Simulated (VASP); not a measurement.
# Be3CdO4 (P-62c) in VASP: notebook

The runs below take Be3CdO4 through single point, relaxation of cell and atoms, with PBE.

All numbers are computed with VASP 6.6.1; they aren't measurements. Logs are shortened: lines on timing, memory, paths and dates and some standing lists are left out, and cuts for length are marked.

## 1. The cell of the first run

Symmetry: P-62c, No. 190, hexagonal system. The conventional cell has a = 4.576 Å, b = 4.576 Å, c = 8.775 Å, α = 90.00°, β = 90.00°, γ = 120.00°. Be (site symmetry 32) has 3 O at 1.53 Å within 2.0 Å. Within 2.1 Å of Be (site symmetry 3) lie 4 O at 1.59 to 1.64 Å. Within 3.5 Å of Cd (site symmetry -6) lie 9 O at 2.64 to 2.67 Å and 14 Be at 2.80 to 3.43 Å. Within 2.0 Å of O (site symmetry 2) lie 3 Be at 1.53 to 1.64 Å. Within 2.1 Å of O (site symmetry -6) lie 2 Be at 1.59 Å.

## 2. Single point, PBE

File INCAR:

```
PREC = Accurate ; ENCUT = 520
EDIFF = 1E-6 ; ISMEAR = 0
SIGMA = 0.15 ; LREAL = Auto
LASPH = True ; NELM = 60
ALGO = Normal ; ISIF = 2
LWAVE = False ; LCHARG = False
GGA = PE ; NBANDS = 56
```

File KPOINTS:

```
Automatic mesh
0
Gamma
  3 3 2
```

File POSCAR:

```
Be3CdO4
1.0
    4.5758911049      0.0000000000      0.0000000000
   -2.2879455525      3.9628379418      0.0000000000
    0.0000000000      0.0000000000      8.7753479578
Be Cd O
6 2 8
Direct
    0.0000000000      0.0000000000      0.0000000000
    0.6666666667      0.3333333333      0.9314308594
    0.3333333333      0.6666666667      0.0685691406
    0.0000000000      0.0000000000      0.5000000000
    0.3333333333      0.6666666667      0.4314308594
    0.6666666667      0.3333333333      0.5685691406
    0.3333333333      0.6666666667      0.7500000000
    0.6666666667      0.3333333333      0.2500000000
    0.6654342934      0.6654342934      0.0000000000
    0.0000000000      0.3345657066      0.0000000000
    0.3345657066      0.0000000000      0.0000000000
    0.6654342934      0.6654342934      0.5000000000
    0.0000000000      0.3345657066      0.5000000000
    0.3345657066      0.0000000000      0.5000000000
    0.6666666667      0.3333333333      0.7500000000
    0.3333333333      0.6666666667      0.2500000000
```

Potentials or basis: VASP PAW PBE potentials, release 64 (Be, Cd, O).

Launch:

```
$ cat potpaw_PBE.64/Be/POTCAR potpaw_PBE.64/Cd/POTCAR potpaw_PBE.64/O/POTCAR > POTCAR
$ mpirun -np 1 vasp_std > vasp.out
```

OUTCAR:

```text
PREC = Accurate
   ENCUT = 520
   EDIFF = 1E-6
   ISMEAR = 0
   LREAL = Auto
   LASPH = True
   NELM = 60
   ISIF = 2
   GGA = PE

 ion  position               nearest neighbor table
   1  0.000  0.000  0.000-   9 1.53  11 1.53  10 1.53
   2  0.667  0.333  0.931-  15 1.59  10 1.64  11 1.64   9 1.64   8 2.80   7 3.08   7 3.08   7 3.08

   3  0.333  0.667  0.069-  16 1.59  11 1.64  10 1.64   9 1.64   7 2.80   8 3.08   8 3.08   8 3.08

   4  0.000  0.000  0.500-  12 1.53  14 1.53  13 1.53
   5  0.333  0.667  0.431-  16 1.59  14 1.64  13 1.64  12 1.64   7 2.80   8 3.08   8 3.08   8 3.08

   6  0.667  0.333  0.569-  15 1.59  13 1.64  14 1.64  12 1.64   8 2.80   7 3.08   7 3.08   7 3.08

   7  0.333  0.667  0.750-  15 2.64  15 2.64  15 2.64  11 2.67  14 2.67  13 2.67  10 2.67   9 2.67
                            12 2.67   3 2.80   5 2.80   6 3.08   2 3.08   6 3.08   2 3.08   2 3.08
   8  0.667  0.333  0.250-  16 2.64  16 2.64  16 2.64  10 2.67  13 2.67  11 2.67  14 2.67   9 2.67
                            12 2.67   2 2.80   6 2.80   5 3.08   3 3.08   5 3.08   3 3.08   5 3.08
   9  0.665  0.665  0.000-   1 1.53   3 1.64   2 1.64   7 2.67   8 2.67
  10  0.000  0.335  0.000-   1 1.53   2 1.64   3 1.64   8 2.67   7 2.67
  11  0.335  0.000  0.000-   1 1.53   3 1.64   2 1.64   7 2.67   8 2.67
  12  0.665  0.665  0.500-   4 1.53   5 1.64   6 1.64   7 2.67   8 2.67
  13  0.000  0.335  0.500-   4 1.53   6 1.64   5 1.64   8 2.67   7 2.67
  14  0.335  0.000  0.500-   4 1.53   5 1.64   6 1.64   7 2.67   8 2.67
  15  0.667  0.333  0.750-   2 1.59   6 1.59   7 2.64   7 2.64   7 2.64
  16  0.333  0.667  0.250-   3 1.59   5 1.59   8 2.64   8 2.64   8 2.64

  LATTYP: Found a hexagonal cell.
 ALAT       =     4.5758911049
 C/A-ratio  =     1.9177353125

  Lattice vectors:

 A1 = (   4.5758911049,   0.0000000000,   0.0000000000)
 A2 = (  -2.2879455525,   3.9628379418,   0.0000000000)
 A3 = (   0.0000000000,   0.0000000000,   8.7753479578)

Analysis of symmetry for initial positions (statically):
=====================================================================
 Subroutine PRICEL returns:
 Original cell was already a primitive cell.

 Routine SETGRP: Setting up the symmetry group for a
 hexagonal supercell.

 Subroutine GETGRP returns: Found 12 space group operations
 (whereof  6 operations were pure point group operations)
 out of a pool of 24 trial point group operations.

The static configuration has the point symmetry D_3 .
 The point group associated with its full space group is D_3h.

Analysis of symmetry for dynamics (positions and initial velocities):
=====================================================================
 Subroutine PRICEL returns:
 Original cell was already a primitive cell.

 Routine SETGRP: Setting up the symmetry group for a
 hexagonal supercell.

 Subroutine GETGRP returns: Found 12 space group operations
 (whereof  6 operations were pure point group operations)
 out of a pool of 24 trial point group operations.

The dynamic configuration has the point symmetry D_3 .
 The point group associated with its full space group is D_3h.

 Subroutine INISYM returns: Found 12 space group operations
 (whereof  6 operations are pure point group operations),
 and found     1 'primitive' translations

----------------------------------------------------------------------------------------

                                     Primitive cell

  volume of cell :     159.1279

  direct lattice vectors                    reciprocal lattice vectors
     4.575891105  0.000000000  0.000000000     0.218536669  0.126172205  0.000000000
    -2.287945553  3.962837942  0.000000000     0.000000000  0.252344409  0.000000000
     0.000000000  0.000000000  8.775347958     0.000000000  0.000000000  0.113955595

  length of vectors
     4.575891105  4.575891105  8.775347958     0.252344409  0.252344409  0.113955595

  position of ions in fractional coordinates (direct lattice)
     0.000000000  0.000000000  0.000000000
     0.666666667  0.333333333  0.931430859
     0.333333333  0.666666667  0.068569141
     0.000000000  0.000000000  0.500000000
     0.333333333  0.666666667  0.431430859
     0.666666667  0.333333333  0.568569141
[... 8 lines left out ...]
     0.666666667  0.333333333  0.750000000
     0.333333333  0.666666667  0.250000000

  ion indices of the primitive-cell ions
   primitive index   ion index
                 1           1
                 2           2
                 3           3
                 4           4
                 5           5
                 6           6
[... 8 lines left out ...]
                15          15
                16          16

----------------------------------------------------------------------------------------

 KPOINTS: Automatic mesh

Automatic generation of k-mesh.
 Grid dimensions read from file:
 generate k-points for:    3    3    2

 Generating k-lattice:

  Cartesian coordinates                     Fractional coordinates (reciprocal lattice)
     0.072845556  0.042057402  0.000000000     0.333333333  0.000000000  0.000000000
     0.000000000  0.084114803  0.000000000     0.000000000  0.333333333  0.000000000
     0.000000000  0.000000000  0.056977798     0.000000000  0.000000000  0.500000000

  Length of vectors
     0.084114803  0.084114803  0.056977798

  Shift w.r.t. Gamma in fractional coordinates (k-lattice)
     0.000000000  0.000000000  0.000000000

 Subroutine IBZKPT returns following result:
 ===========================================

 Found      6 irreducible k-points:

 Following reciprocal coordinates:
            Coordinates               Weight
  0.000000  0.000000  0.000000      1.000000
  0.333333  0.000000  0.000000      6.000000
  0.333333  0.333333  0.000000      2.000000
  0.000000  0.000000  0.500000      1.000000
  0.333333  0.000000  0.500000      6.000000
  0.333333  0.333333  0.500000      2.000000
   k-points           NKPTS =      6   k-points in BZ     NKDIM =      6   number of bands    NBANDS=     56
   number of dos      NEDOS =    301   number of ions     NIONS =     16
   total plane-waves  NPLWV =  90720
   dimension x,y,z NGX =    36 NGY =   36 NGZ =   70
   dimension x,y,z NGXF=    72 NGYF=   72 NGZF=  140
   ions per type =               6   2   8
   NGX,Y,Z   is equivalent  to a cutoff of  13.08, 13.08, 13.26 a.u.
   NGXF,Y,Z  is equivalent  to a cutoff of  26.16, 26.16, 26.52 a.u.
 SYSTEM =  unknown system
   PREC   = accura    normal or accurate (medium, high low for compatibility)
   ISTART =      0    job   : 0-new  1-cont  2-samecut
   ICHARG =      2    charge: 1-file 2-atom 10-const
   ISPIN  =      1    spin polarized calculation?
   LNONCOLLINEAR =      F non collinear calculations
   LSORBIT =      F    spin-orbit coupling
   LASPH  =      T    aspherical Exc in radial PAW
   ENCUT  =  520.0 eV  38.22 Ry    6.18 a.u.   8.51  8.51 16.32*2*pi/ulx,y,z
   NELM   =     60;   NELMIN=  2; NELMDL= -5     # of ELM steps
   EDIFF  = 0.1E-05   stopping-criterion for ELM
   LREAL  =      T    real-space projection
   EDIFFG = 0.1E-04   stopping-criterion for IOM
   NSW    =      0    number of steps for IOM
   IBRION =     -1    ionic relax: 0-MD 1-quasi-New 2-CG
   NFREE  =      0    steps in history (QN), initial steepest desc. (CG)
   ISIF   =      2    stress and relaxation
   ISYM   =      2    0-nonsym 1-usesym 2-fastsym
   POTIM  = 0.5000    time-step for ionic-motion
   TEBEG  =    0.0;   TEEND  =   0.0 temperature during run
   PSTRESS=    0.0 pullay stress
   NELECT =      84.0000    total number of electrons
   NUPDOWN=      -1.0000    fix difference up-down
   EMIN   =  10.00;   EMAX   =-10.00  energy-range for DOS
   EFERMI =   0.00;   METHOD = LEGACY
   ISMEAR =     0;   SIGMA  =   0.15  broadening in eV -4-tet -1-fermi 0-gaus
   EFERMI_NEDOS =   21; number of points for ismear=-14 and -15
   IALGO  =     38    algorithm
   IMIX   =      4    mixing-type and parameters
     AMIX     =   0.40;   BMIX     =  1.00
     AMIX_MAG =   1.60;   BMIX_MAG =  1.00
  volume/ion in A,a.u.               =       9.95        67.12
  Fermi-wavevector in a.u.,A,eV,Ry     =   1.323079  2.500257 23.817520  1.750538
  Thomas-Fermi vector in A             =   2.452713
   LORBIT       =      0    0 simple, 1 ext, 2 COOP (PROOUT), +10 PAW based schemes
   GGA     = PE    functional components
   LHFCALC =     F    Hartree Fock is set to
   AEXX    =    0.0000 exact exchange contribution
   IVDW    =     0    specifies the selected vdW correction
   LEPSILON=     F    determine dielectric tensor
   LRPA    =     F    only Hartree local field effects (RPA)
 non-spin polarized calculation
 Gauss-broadening in eV      SIGMA  =   0.15
  energy-cutoff  :      520.00
  volume of cell :      159.13
 maximum number of plane-waves:      4335
 NGX is ok and might be reduce to    36
   NGX = 17   NGY = 17   NGZ = 33

 number of electron      84.0000025 magnetization

 Free energy of the ion-electron system (eV)
  ---------------------------------------------------
  ext. energy  EPLUGINS =         0.00000000
  ---------------------------------------------------
  free energy    TOTEN  =       -98.30107763 eV

  energy without entropy =      -98.29992100  energy(sigma->0) =      -98.30049932

 E-fermi :   2.0383     XC(G=0): -10.3834

 val. band max:        1.7306326840   @ k =   0.0000   0.0000   0.0000
 cond. band min:       2.2632134651   @ k =   0.0000   0.0000   0.0000
 fundamental gap:      0.5325807811
 Fermi energy:         2.0383340244

 k-point     1 :       0.0000    0.0000    0.0000
  band No.  band energies     occupation
      1     -16.3278      2.00000
      2     -16.1511      2.00000
      3     -14.7117      2.00000
      4     -14.7117      2.00000
      5     -14.7106      2.00000
      6     -14.7106      2.00000
[... 46 lines left out ...]
     53      12.3438      0.00000
     54      12.6683      0.00000
[... 283 lines left out ...]
     53      13.3109      0.00000
     54      13.3109      0.00000
 [bands above 54 left out]

------------------------ aborting loop because EDIFF is reached ----------------------------------------

  FORCE on cell =-STRESS in cart. coord.  units (eV):
  Direction    XX          YY          ZZ          XY          YZ          ZX
  --------------------------------------------------------------------------------------
  -------------------------------------------------------------------------------------
  Total        0.4555042      0.4555042      0.4512482     -0.0000000      0.0000000      0.0000000
  in kB        4.5862388      4.5862388      4.5433865     -0.0000000      0.0000000      0.0000000
  external PRESSURE =       4.5719547 kB  Pullay stress =       0.0000000 kB

 VOLUME and BASIS-vectors are now :
 -----------------------------------------------------------------------------
  energy-cutoff  :      520.00
  volume of cell :      159.13
      direct lattice vectors                 reciprocal lattice vectors
     4.575891105  0.000000000  0.000000000     0.218536669  0.126172205  0.000000000
    -2.287945553  3.962837942  0.000000000     0.000000000  0.252344409  0.000000000
     0.000000000  0.000000000  8.775347958     0.000000000  0.000000000  0.113955595

 POSITION                                       TOTAL-FORCE (eV/Angst)
 -----------------------------------------------------------------------------------
      0.00000      0.00000      0.00000         0.000000     -0.000000     -0.000000
      2.28795      1.32095      8.17363         0.000000     -0.000000     -0.067972
     -0.00000      2.64189      0.60172         0.000000     -0.000000      0.067972
      0.00000      0.00000      4.38767         0.000000     -0.000000     -0.000000
     -0.00000      2.64189      3.78596         0.000000     -0.000000     -0.067972
      2.28795      1.32095      4.98939         0.000000     -0.000000      0.067972
[... 8 lines left out ...]
      2.28795      1.32095      6.58151         0.000000     -0.000000     -0.000000
     -0.00000      2.64189      2.19384         0.000000     -0.000000     -0.000000
 -----------------------------------------------------------------------------------
    total drift:                               -0.000002     -0.000004     -0.000000

  FREE ENERGIE OF THE ION-ELECTRON SYSTEM (eV)
  ---------------------------------------------------
  free  energy   TOTEN  =       -98.3010776323 eV

  energy  without entropy=      -98.2999209984  energy(sigma->0) =      -98.30049932
```

Run time: 5 min. Hardware: 1 thread of AMD EPYC, shared host; peak memory 0.26 GiB.

What came out:

```
Free energy            : -98.3011 eV
Pressure               : 0.5 GPa
Largest force          : 0.068 eV/Å
Band gap on the k mesh : 0.53 eV
```

Forces on the atoms (eV/Å):
```
Be   0.000  0.000  0.000
Be   0.000  0.000 -0.068
Be   0.000  0.000  0.068
Be   0.000  0.000  0.000
Be   0.000  0.000 -0.068
Be   0.000  0.000  0.068
Cd   0.000  0.000  0.000
Cd   0.000  0.000  0.000
O    0.003  0.004  0.000
O    0.003 -0.004  0.000
O   -0.005  0.000  0.000
O    0.003  0.004  0.000
O    0.003 -0.004  0.000
O   -0.005  0.000  0.000
O    0.000  0.000  0.000
O    0.000  0.000  0.000
```

Caveat: the k points lie up to 0.53 Å⁻¹ apart; semilocal functionals underestimate gaps, and a narrow one can read as zero.

[end of part 1 of 3]
